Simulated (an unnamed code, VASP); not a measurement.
## BeTe in VASP and in the unnamed code

```xyz
2
Lattice="0.0000 2.8286 2.8286 2.8286 0.0000 2.8286 2.8286 2.8286 0.0000" Properties=species:S:1:pos:R:3 pbc="T T T"
Be    0.0000    0.0000    0.0000
Te    1.4143    1.4143    1.4143
```

Alike in both runs: task single point; functional r2SCAN; k mesh 8 × 8 × 8; no spin polarisation.

|  | VASP | unnamed code |
| --- | --- | --- |
| version | VASP 6.6.1 | unnamed code |
| potentials or method | VASP PAW PBE potentials, release 64 (Be, Te) | plane waves, PAW |
| plane-wave cutoff (eV) | 520 | 500 |
| occupations | gaussian, width 0.01 eV | fixed |
| valence electrons in the cell | 8 | 18 |

|  | VASP | unnamed code | unnamed code less VASP |
| --- | --- | --- | --- |
| gap on the k mesh at the Fermi level (eV) | 2.37 | 2.38 | +0.006 |
| pressure (GPa) | 0.2 | 0.0 | -0.16 |

VASP's potentials were made for PBE, not for r2SCAN. VASP's potentials hold 8 valence electrons a cell and the unnamed code's 18, so a difference there can come from the potentials and not from the codes.

Neither program's run includes spin-orbit coupling.

Run times:

|  | VASP | unnamed code |
| --- | --- | --- |
| wall time | not given | 2.8 s |
| run on | 1 core | 2 threads |
| processor | Intel Xeon 6975P-C (Granite Rapids) | Arm Neoverse V2 |
| launch command | `mpirun -np 1 vasp_std > vasp.out` | `dft run input.yaml --threads 2 --pin off --max-ram 2211MiB --backend cpu --events-out ev --progress --plain --runs-dir out` |

Each run was timed once on a shared host, so it is rough. A time includes anything else that the run computed. The unnamed code was a development build.
